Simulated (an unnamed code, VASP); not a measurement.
**One calculation of ZnO, two programs**

INCAR

```
ALGO = Normal
EDIFF = 1E-8
ENCUT = 520
GGA_COMPAT = F
ISIF = 2
ISMEAR = -1
LASPH = T
LCHARG = F
LEFG = T
LREAL = F
LWAVE = F
NBANDS = 26
NELM = 120
PREC = Accurate
SIGMA = 0.01
```

KPOINTS

```
k-points
0
Gamma
  8 8 5
```

The input POSCAR:

```
ZnO
1.0
    3.2493987239      0.0324939872      0.0324939872
   -1.5965587435      2.7978148483      0.0118936248
    0.0520380000      0.0520380000      5.2038000000
Zn O
2 2
Direct
    0.3333333333      0.6666666667      0.0000000000
    0.6666666667      0.3333333333      0.5000000000
    0.3333333333      0.6666666667      0.3821000000
    0.6666666667      0.3333333333      0.8821000000
```

Input for the unnamed code:

```yaml
crystal:
  lattice:
    - [3.2493987239, 0.0324939872, 0.0324939872]
    - [-1.5965587435, 2.7978148483, 0.0118936248]
    - [0.052038, 0.052038, 5.2038]
  atoms:
    - { symbol: Zn, position: [0.3333333333, 0.6666666667, 0.0] }
    - { symbol: Zn, position: [0.6666666667, 0.3333333333, 0.5] }
    - { symbol: O, position: [0.3333333333, 0.6666666667, 0.3821] }
    - { symbol: O, position: [0.6666666667, 0.3333333333, 0.8821] }
kpoints:
  mp_grid: { grid: [8, 8, 5] }
scf:
  occupations: { method: fermi_dirac, width: 0.01 }
hamiltonian:
  xc: lda
  pseudopotentials: { kind: all_electron, datasets: crystal }
output:
  forces: true
  stress: true
  eigenvalues: true
  efg: { contact_densities: true }
```

Change from the starting cell: equal xy, yz and zx shear strains of +2 %, crystal datasets.

Alike in both runs: task electric field gradients; functional LDA; k mesh 8 × 8 × 5; occupations fermi-dirac, width 0.01 eV; no spin polarisation.

```csv
,VASP,unnamed code
version,VASP 6.6.1,unnamed code
potentials or method,"VASP PAW LDA potentials, release 64 (Zn, O), cutoff 520 eV","all-electron PAW with datasets made for the crystal, scalar-relativistic"
```

|  | VASP | unnamed code | unnamed code less VASP |
| --- | --- | --- | --- |
| gap on the k mesh at the Fermi level (eV) | 0.71 | 0.71 | +0.005 |
| pressure (GPa) | -5.9 | -7.0 | -1.04 |
| traceless stress, the component that is largest in VASP (GPa) | -1.77 | -1.71 | +0.058 |
| rms of the force components (eV/Å) | 0.099 | 0.092 | -0.0069 |
| size of Vzz on the site where it differs most (V/Å²) | 13.4 | 12.3 | -1.07 |

LDA's correlation is that of Perdew and Zunger in VASP and of Perdew and Wang (1992) in the unnamed code. Atom by atom the forces differ by 0.007 eV/Å (rms over components). The unnamed code ran all-electron here, and VASP with PAW potentials.

Run times:

- unnamed code: 50 s of wall time on 1 thread of an Intel Xeon 6975P-C (Granite Rapids), started by `dft run input.yaml --threads 1 --pin off --max-ram 4096MiB --backend cpu --events-out ev --progress --plain --runs-dir out`.

Each time is that of a single run on a host shared with other jobs, which can slow it. A time includes anything else that the run computed. The unnamed code was a development build.
